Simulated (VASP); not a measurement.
# Si6W in VASP: notebook, part 2 of 2

VASP 6.6.1. The steps go on from the part before.

## Step 3: Single point, PBEsol, collinear spin

INCAR

```
SYSTEM = Si6W
ALGO     = Normal         ! electronic algorithm
DIPOL    = 0.5 0.5 0.482
EDIFF    = 1E-7           ! SCF threshold, eV
ENCUT    = 520            ! plane-wave cutoff, eV
GGA      = PS             ! functional
IDIPOL   = 3            
ISIF     = 2              ! what is computed and relaxed
ISMEAR   = 0              ! smearing method
ISPIN    = 2              ! spin polarisation
LASPH    = .True.         ! aspherical terms in the spheres
LCHARG   = .True.         ! write CHGCAR
LDIPOL   = .True.       
LELF     = .True.         ! ELF
LMAXMIX  = 4              ! l up to which the mixer works
LORBIT   = 11             ! projections on sites
LREAL    = .False.        ! projectors in reciprocal space
LVACPOTAV= .True.       
LVHAR    = .True.       
LWAVE    = .False.        ! write WAVECAR
MAGMOM   = 0 0 0 0 0 0 4  ! initial moments
NBANDS   = 32             ! bands
NELM     = 150            ! most SCF steps
PREC     = Accurate       ! precision mode
SIGMA    = 0.05           ! smearing width, eV
```

KPOINTS

```
k-points
0
Gamma
  9 9 1
  0 0 0
```

POSCAR

```
Si6W
1.0
    3.8248883545      0.0000000000      0.0000000000
   -1.9124441773      3.3124504817      0.0000000000
    0.0000000000      0.0000000000     26.1211317213
Si W
6 1
Direct
    0.6666666667      0.3333333333      0.3254070340
    0.3333333333      0.6666666667      0.3559122531
    0.3333333333      0.6666666667      0.4464642100
    0.6666666667      0.3333333333      0.4756407863
    0.6666666667      0.3333333333      0.5672640819
    0.3333333333      0.6666666667      0.5929366410
    1.0000000000      1.0000000000      0.6071945718
```

Potentials or basis: VASP PAW PBE potentials, release 64 (Si, W_sv).

Started as:

```sh
$ cat potpaw_PBE.64/Si/POTCAR potpaw_PBE.64/W_sv/POTCAR > POTCAR
$ mpirun -np 1 vasp_std > vasp.out
```

OUTCAR:

```text
SYSTEM = Si6W
   EDIFF = 1E-7
   ENCUT = 520
   GGA = PS
   ISIF = 2
   ISMEAR = 0
   ISPIN = 2
   LASPH = .True.
   LORBIT = 11
   LREAL = .False.
   NELM = 150
   PREC = Accurate

 ion  position               nearest neighbor table
   1  0.667  0.333  0.325-   2 2.35   2 2.35   2 2.35
   2  0.333  0.667  0.356-   1 2.35   1 2.35   1 2.35   3 2.37
   3  0.333  0.667  0.446-   4 2.34   4 2.34   4 2.34   2 2.37
   4  0.667  0.333  0.476-   3 2.34   3 2.34   3 2.34   5 2.39
   5  0.667  0.333  0.567-   6 2.31   6 2.31   6 2.31   4 2.39   7 2.44   7 2.44   7 2.44
   6  0.333  0.667  0.593-   7 2.24   7 2.24   7 2.24   5 2.31   5 2.31   5 2.31
   7  0.000  0.000  0.607-   6 2.24   6 2.24   6 2.24   5 2.44   5 2.44   5 2.44

  LATTYP: Found a hexagonal cell.
 ALAT       =     3.8248883545
 C/A-ratio  =     6.8292533795

  Lattice vectors:

 A1 = (   3.8248883545,   0.0000000000,   0.0000000000)
 A2 = (  -1.9124441773,   3.3124504817,   0.0000000000)
 A3 = (   0.0000000000,   0.0000000000,  26.1211317213)

Analysis of symmetry for initial positions (statically):
=====================================================================
 Subroutine PRICEL returns:
 Original cell was already a primitive cell.

 Routine SETGRP: Setting up the symmetry group for a
 hexagonal supercell.

 Subroutine GETGRP returns: Found  6 space group operations
 (whereof  6 operations were pure point group operations)
 out of a pool of 24 trial point group operations.

The static configuration has the point symmetry C_3v.

Analysis of symmetry for dynamics (positions and initial velocities):
=====================================================================
 Subroutine PRICEL returns:
 Original cell was already a primitive cell.

 Routine SETGRP: Setting up the symmetry group for a
 hexagonal supercell.

 Subroutine GETGRP returns: Found  6 space group operations
 (whereof  6 operations were pure point group operations)
 out of a pool of 24 trial point group operations.

The dynamic configuration has the point symmetry C_3v.

Analysis of structural, dynamic, and magnetic symmetry:
=====================================================================
 Subroutine PRICEL returns:
 Original cell was already a primitive cell.

 Routine SETGRP: Setting up the symmetry group for a
 hexagonal supercell.

 Subroutine GETGRP returns: Found  6 space group operations
 (whereof  6 operations were pure point group operations)
 out of a pool of 24 trial point group operations.

The overall configuration has the point symmetry C_3v.

 Subroutine INISYM returns: Found  6 space group operations
 (whereof  6 operations are pure point group operations),
 and found     1 'primitive' translations

----------------------------------------------------------------------------------------

                                     Primitive cell

  volume of cell :     330.9483

  direct lattice vectors                    reciprocal lattice vectors
     3.824888355  0.000000000  0.000000000     0.261445540  0.150945653  0.000000000
[... 93 lines left out ...]
   PSTRESS=    0.0 pullay stress
   NELECT =      38.0000    total number of electrons
   NUPDOWN=      -1.0000    fix difference up-down
   EMIN   =  10.00;   EMAX   =-10.00  energy-range for DOS
   EFERMI =   0.00;   METHOD = LEGACY
   ISMEAR =     0;   SIGMA  =   0.05  broadening in eV -4-tet -1-fermi 0-gaus
   EFERMI_NEDOS =   21; number of points for ismear=-14 and -15
   IALGO  =     38    algorithm
   IMIX   =      4    mixing-type and parameters
     AMIX     =   0.40;   BMIX     =  1.00
     AMIX_MAG =   1.60;   BMIX_MAG =  1.00
  volume/ion in A,a.u.               =      47.28       319.05
  Fermi-wavevector in a.u.,A,eV,Ry     =   0.795700  1.503655  8.614370  0.633138
  Thomas-Fermi vector in A             =   1.902079
   LORBIT       =     11    0 simple, 1 ext, 2 COOP (PROOUT), +10 PAW based schemes
   GGA     = PS    functional components
   LHFCALC =     F    Hartree Fock is set to
   AEXX    =    0.0000 exact exchange contribution
   IVDW    =     0    specifies the selected vdW correction
   LEPSILON=     F    determine dielectric tensor
   LRPA    =     F    only Hartree local field effects (RPA)
 spin polarized calculation
 Gauss-broadening in eV      SIGMA  =   0.05
  energy-cutoff  :      520.00
  volume of cell :      330.95
 maximum number of plane-waves:      8961
   NGX = 15   NGY = 15   NGZ = 97

 dipolmoment           0.000000      0.000000      0.105639 electrons x Angstroem

 number of electron      37.9999994 magnetization       0.9283215

 dipolmoment           0.000000      0.000000     -0.037081 electrons x Angstroem

 Free energy of the ion-electron system (eV)
  ---------------------------------------------------
  ext. energy  EPLUGINS =         0.00000000
  ---------------------------------------------------
  free energy    TOTEN  =       -42.63129965 eV

  energy without entropy =      -42.62790746  energy(sigma->0) =      -42.62960356

 E-fermi :  -0.2074     XC(G=0):  -4.4998

 val. band max:       -0.2128704437   @ k =   0.1111  -0.0000   0.0000
 cond. band min:      -0.2072965655   @ k =   0.1111   0.1111   0.0000
 fundamental gap:      0.0055738782
 Fermi energy:        -0.2074185738

 spin component 1

 k-point     1 :       0.0000    0.0000    0.0000
  band No.  band energies     occupation
      1     -73.0286      1.00000
      2     -37.5634      1.00000
      3     -37.5634      1.00000
      4     -37.4508      1.00000
      5     -12.8451      1.00000
      6     -11.5278      1.00000
[... 397 lines left out ...]
     30       6.2220      0.00000
     31       6.2781      0.00000
 Fermi energy:        -0.2074185738

 spin component 2

 k-point     1 :       0.0000    0.0000    0.0000
  band No.  band energies     occupation
      1     -72.9856      1.00000
      2     -37.5244      1.00000
      3     -37.5244      1.00000
      4     -37.3524      1.00000
      5     -12.8370      1.00000
      6     -11.4046      1.00000
[... 397 lines left out ...]
     30       6.3466      0.00000
     31       6.3751      0.00000
 [bands above 31 left out]

------------------------ aborting loop because EDIFF is reached ----------------------------------------

  FORCE on cell =-STRESS in cart. coord.  units (eV):
  Direction    XX          YY          ZZ          XY          YZ          ZX
  --------------------------------------------------------------------------------------
  -------------------------------------------------------------------------------------
  Total       13.2836615     13.2836615      4.0364886     -0.0000000      0.0000000      0.0000000
  in kB       64.3084788     64.3084788     19.5413322     -0.0000000      0.0000000      0.0000000
  external PRESSURE =      49.3860966 kB  Pullay stress =       0.0000000 kB

 VOLUME and BASIS-vectors are now :
 -----------------------------------------------------------------------------
  energy-cutoff  :      520.00
  volume of cell :      330.95
      direct lattice vectors                 reciprocal lattice vectors
     3.824888355  0.000000000  0.000000000     0.261445540  0.150945653  0.000000000
    -1.912444177  3.312450482  0.000000000     0.000000000  0.301891305  0.000000000
     0.000000000  0.000000000 26.121131721     0.000000000  0.000000000  0.038283180

 POSITION                                       TOTAL-FORCE (eV/Angst)
 -----------------------------------------------------------------------------------
      1.91244      1.10415      8.50000         0.000000     -0.000000      0.395998
     -0.00000      2.20830      9.29683        -0.000000     -0.000000     -0.713221
     -0.00000      2.20830     11.66215         0.000000      0.000000      0.157745
      1.91244      1.10415     12.42428         0.000000      0.000000      0.175270
      1.91244      1.10415     14.81758         0.000000      0.000000     -3.134993
     -0.00000      2.20830     15.48818        -0.000000      0.000000     -0.872728
      0.00000      0.00000     15.86061        -0.000000      0.000000      3.991929
 -----------------------------------------------------------------------------------
    total drift:                               -0.000000      0.000000      0.003040

  FREE ENERGIE OF THE ION-ELECTRON SYSTEM (eV)
  ---------------------------------------------------
  free  energy   TOTEN  =       -42.6312996527 eV

  energy  without entropy=      -42.6279074594  energy(sigma->0) =      -42.62960356

 vacuum level on the upper side and lower side of the slab         4.143         4.673

 total charge

# of ion       s       p       d       tot
------------------------------------------
    1        0.794   0.851   0.000   1.645
    2        0.759   0.918   0.000   1.678
    3        0.764   0.931   0.000   1.695
    4        0.767   0.926   0.000   1.692
    5        0.722   0.991   0.000   1.713
    6        0.779   1.109   0.000   1.888
    7        2.398   6.249   4.017  12.665
--------------------------------------------------
tot          6.984  11.976   4.017  22.977

 magnetization (x)

# of ion       s       p       d       tot
------------------------------------------
    1        0.034   0.166   0.000   0.201
    2        0.003   0.014   0.000   0.017
    3        0.006   0.029   0.000   0.035
    4        0.001   0.006   0.000   0.007
    5        0.001   0.002   0.000   0.003
    6       -0.000  -0.003   0.000  -0.003
    7        0.005   0.001   0.089   0.096
--------------------------------------------------
tot          0.050   0.216   0.089   0.356
```

Wall time 9.8 min (1 thread of AMD EPYC 9R45 (Zen 5), shared host); peak memory 0.6 GiB.

What came out:

| Quantity | Value |
| --- | --- |
| Free energy | -42.6313 eV |
| Largest force | 3.992 eV/Å |
| Net moment | 0.93 μB per cell |
| Site moments | Si +0.20, +0.02, +0.04, +0.01, +0.00, -0.00; W +0.10 μB |
| Valence electrons inside the program's atomic spheres | Si 1.65, 1.68, 1.70, 1.69, 1.71, 1.89; W 12.66 |

Forces on the atoms (eV/Å):
```
Si   0.000  0.000  0.396
Si   0.000  0.000 -0.713
Si   0.000  0.000  0.158
Si   0.000  0.000  0.175
Si   0.000  0.000 -3.135
Si   0.000  0.000 -0.873
W    0.000  0.000  3.992
```

Levels at points of the mesh, in eV from the Fermi level:
Spin up:
```
           k point  band 17  band 18  band 19  band 20  band 21  band 22
(0.00, 0.00, 0.00)    -0.54     0.01     0.01     0.55     1.15     2.06
```
Spin down:
```csv
k point,band 14,band 15,band 16,band 17,band 18,band 19,band 20,band 21,band 22,band 23
"(0.00, 0.00, 0.00)",-1.04,-0.68,-0.68,-0.23,0.13,0.13,0.74,1.34,2.23,2.91
```

Caveat: a moment this small can come from the mesh or the smearing; the PAW data sets were made with another functional, which shifts forces and pressure a little; spin-orbit coupling is left out, which moves the levels of the heavy elements.

## Step 4: Single point, PBEsol, collinear spin

INCAR

```
SYSTEM = Si6W
PREC     = Accurate       ! precision mode
ENCUT    = 520            ! plane-wave cutoff, eV
EDIFF    = 1E-6           ! SCF threshold, eV
ISMEAR   = 0              ! smearing method
SIGMA    = 0.05           ! smearing width, eV
LREAL    = .FALSE.        ! projectors in reciprocal space
LASPH    = .TRUE.         ! aspherical terms in the spheres
NELM     = 150            ! most SCF steps
ALGO     = Normal         ! electronic algorithm
ISIF     = 2              ! what is computed and relaxed
LWAVE    = .FALSE.        ! write WAVECAR
LCHARG   = .FALSE.        ! write CHGCAR
ISPIN    = 2              ! spin polarisation
MAGMOM   = 0 0 0 0 0 0 4  ! initial moments
LORBIT   = 11             ! projections on sites
LMAXMIX  = 4              ! l up to which the mixer works
LDIPOL   = .TRUE.       
IDIPOL   = 3            
DIPOL    = 0.5 0.5 0.487
GGA      = PS             ! functional
NBANDS   = 32             ! bands
```

KPOINTS

```
Automatic mesh
0
G
  9 9 1
  0 0 0
```

Changes to POSCAR since step 3:

```diff
@@ -14,2 +14,2 @@
     0.3333333333      0.6666666667      0.5929366410
-    1.0000000000      1.0000000000      0.6071945718
+    1.0000000000      1.0000000000      0.6454777522
```

Started as:

```sh
$ cat potpaw_PBE.64/Si/POTCAR potpaw_PBE.64/W_sv/POTCAR > POTCAR
$ mpirun -np 1 vasp_std > vasp.out
```

Wall time 15 min (1 thread of AMD EPYC 9R45 (Zen 5), shared host); peak memory 0.6 GiB.

It converged, with:

```yaml
Free_energy: -42.0345 eV
Largest_force: 2.974 eV/Å
Net_moment: -0.18 μB per cell
Site_moments: Si -0.14, -0.01, -0.04, -0.00 (each value once); W +0.27 μB
Valence_electrons_inside_the_program's_atomic_spheres: Si 1.65, 1.68, 1.63, 1.70 (each value once); W 11.74
```

Forces in eV/Å, atoms in the order of the input:
```
Si   0.000  0.000  0.507
Si   0.000  0.000 -0.556
Si   0.000  0.000  0.035
Si   0.000  0.000  0.253
Si   0.000  0.000  0.818
Si   0.000  0.000  1.918
W    0.000  0.000 -2.974
```

Levels at points of the mesh, in eV from the Fermi level:
Spin up:
| k point | band 17 | band 18 | band 19 | band 20 | band 21 | band 22 |
| --- | --- | --- | --- | --- | --- | --- |
| (0.00, 0.00, 0.00) | -0.71 | -0.12 | -0.12 | 0.24 | 0.69 | 0.69 |
Spin down:
```
           k point  band 15  band 16  band 17  band 18  band 19  band 20  band 21  band 22  band 23  band 24
(0.00, 0.00, 0.00)    -1.04    -1.04    -0.22    -0.22    -0.21    -0.11     0.75     0.75     0.87     1.74
```

Caveat: the PAW data sets were made with another functional, which shifts forces and pressure a little; spin-orbit coupling is left out, which moves the levels of the heavy elements.

## Step 5: Single point, PBEsol, collinear spin

INCAR

```
PREC = Accurate
ENCUT = 520
EDIFF = 1E-6
ISMEAR = 0
SIGMA = 0.05
LREAL = F
LASPH = T
NELM = 150
ALGO = Normal
ISIF = 2
LWAVE = F
LCHARG = F
ISPIN = 2
MAGMOM = 0 0 0 0 0 0 4
LORBIT = 11
LMAXMIX = 4
LDIPOL = T
IDIPOL = 3
DIPOL = 0.5 0.5 0.493
GGA = PS
NBANDS = 32
```

KPOINTS

```
regular mesh
0
Gamma
  9 9 1
```

Changes to POSCAR since step 4:

```diff
@@ -14,2 +14,2 @@
     0.3333333333      0.6666666667      0.5929366410
-    1.0000000000      1.0000000000      0.6454777522
+    0.3333333333      0.6666666667      0.6858804833
```

Started as:

```sh
$ cat potpaw_PBE.64/Si/POTCAR potpaw_PBE.64/W_sv/POTCAR > POTCAR
$ mpirun -np 1 vasp_std > vasp.out
```

Run time: 12 min. Hardware: 1 thread of Intel Xeon 6975P-C (Granite Rapids), shared host; peak memory 0.61 GiB.

The run converged. Its results:

```yaml
Free_energy: -40.1558 eV
Largest_force: 0.783 eV/Å
Net_moment: 3.10 μB per cell
Site_moments: Si +0.02, +0.01, +0.04, -0.05 (each value once); W +2.13 μB
Valence_electrons_inside_the_program's_atomic_spheres: Si 1.65, 1.68, 1.69, 1.70, 1.73 (each value once); W 11.65
```

Forces in eV/Å, atoms in the order of the input:
```
Si   0.000  0.000  0.548
Si   0.000  0.000 -0.739
Si   0.000  0.000  0.000
Si   0.000  0.000  0.073
Si   0.000  0.000 -0.572
Si   0.000  0.000  0.783
W    0.000  0.000 -0.093
```

Levels at points of the mesh, in eV from the Fermi level:
Spin up:
```tsv
k point	band 18	band 19	band 20	band 21	band 22	band 23
(0.00, 0.00, 0.00)	-0.20	-0.14	-0.14	0.24	0.24	0.76
```
Spin down:
```tsv
k point	band 13	band 14	band 15	band 16	band 17	band 18	band 19	band 20	band 21	band 22
(0.00, 0.00, 0.00)	-1.18	-0.70	-0.70	0.03	0.03	0.29	0.77	0.77	1.05	1.50
```

Caveat: the PAW data sets were made with another functional, which shifts forces and pressure a little; spin-orbit coupling is left out, which moves the levels of the heavy elements.

## Step 6: Single point, PBEsol, collinear spin

INCAR

```
SYSTEM = Si6W
PREC = Accurate
ENCUT = 520
EDIFF = 1E-6
ISMEAR = 0
SIGMA = 0.05
LREAL = .False.
LASPH = .True.
NELM = 150
ALGO = Normal
ISIF = 2
LWAVE = .False.
LCHARG = .False.
ISPIN = 2
MAGMOM = 0 0 0 0 0 0 4
LORBIT = 11
LMAXMIX = 4
LDIPOL = .True.
IDIPOL = 3
DIPOL = 0.5 0.5 0.488
GGA = PS
NBANDS = 32
```

KPOINTS

```
Automatic mesh
0
Gamma
  9 9 1
  0 0 0
```

Changes to POSCAR since step 5:

```diff
@@ -14,2 +14,2 @@
     0.3333333333      0.6666666667      0.5929366410
-    0.3333333333      0.6666666667      0.6858804833
+    0.6666666667      1.3333333333      0.6522176062
```

Potentials or basis: VASP PAW PBE potentials, release 64 (Si, W_sv).

Started as:

```sh
$ cat potpaw_PBE.64/Si/POTCAR potpaw_PBE.64/W_sv/POTCAR > POTCAR
$ mpirun -np 1 vasp_std > vasp.out
```

Wall time 21 min (1 thread of Intel Xeon 6975P-C (Granite Rapids), shared host); peak memory 0.61 GiB.

Results (log left out):

```yaml
Free_energy: -41.7271 eV
Largest_force: 3.402 eV/Å
Net_moment: -0.50 μB per cell
Site_moments: Si -0.18, -0.01, -0.04, -0.00 (each value once); W +0.10 μB
Valence_electrons_inside_the_program's_atomic_spheres: Si 1.65, 1.68, 1.69, 1.76, 1.67 (each value once); W 11.86
```

Forces on the atoms (eV/Å):
```
Si   0.000  0.000  0.406
Si   0.000  0.000 -0.650
Si   0.000  0.000  0.095
Si   0.000  0.000  0.353
Si   0.000  0.000 -3.402
Si   0.000  0.000  3.160
W    0.000  0.000  0.039
```

Levels at points of the mesh, in eV from the Fermi level:
Spin up:
```tsv
k point	band 16	band 17	band 18	band 19	band 20	band 21	band 22	band 23
(0.00, 0.00, 0.00)	-0.83	-0.83	-0.10	-0.10	0.18	1.20	1.54	1.54
```
Spin down:
```
           k point  band 15  band 16  band 17  band 18  band 19  band 20  band 21  band 22  band 23  band 24
(0.00, 0.00, 0.00)    -1.19    -0.79    -0.79    -0.22    -0.22    -0.22     1.19     1.46     1.58     1.58
```

Caveat: a moment this small can come from the mesh or the smearing; the PAW data sets were made with another functional, which shifts forces and pressure a little; spin-orbit coupling is left out, which moves the levels of the heavy elements.

## Step 7: Summary

| cell | gap on the mesh (eV) | moment (μB) | largest force (eV/Å) |
| --- | --- | --- | --- |
| as given, atomic positions A | none | 1.64 | 0.99 |
| as given, atomic positions B | none | 0.93 | 3.99 |
| as given, atomic positions C | none | 0.18 | 2.97 |
| as given, atomic positions D | none | 3.10 | 0.78 |
| as given, atomic positions E | none | 0.50 | 3.40 |

Alike in all rows: task single point; level PBEsol; potentials or basis VASP PAW PBE potentials, release 64 (Si, W_sv); spin collinear; k mesh 9 × 9 × 1; cutoff (eV) 520; smearing gaussian 0.05 eV.

Caveats: the PAW data sets were made with another functional, which shifts forces and pressure a little; spin-orbit coupling is left out, which moves the levels of the heavy elements; a moment this small can come from the mesh or the smearing (at least some runs).

Absolute energies hang on the potentials; compare differences alone.

The gap in the log of VASP goes by the Fermi energy; the results here count the filled bands.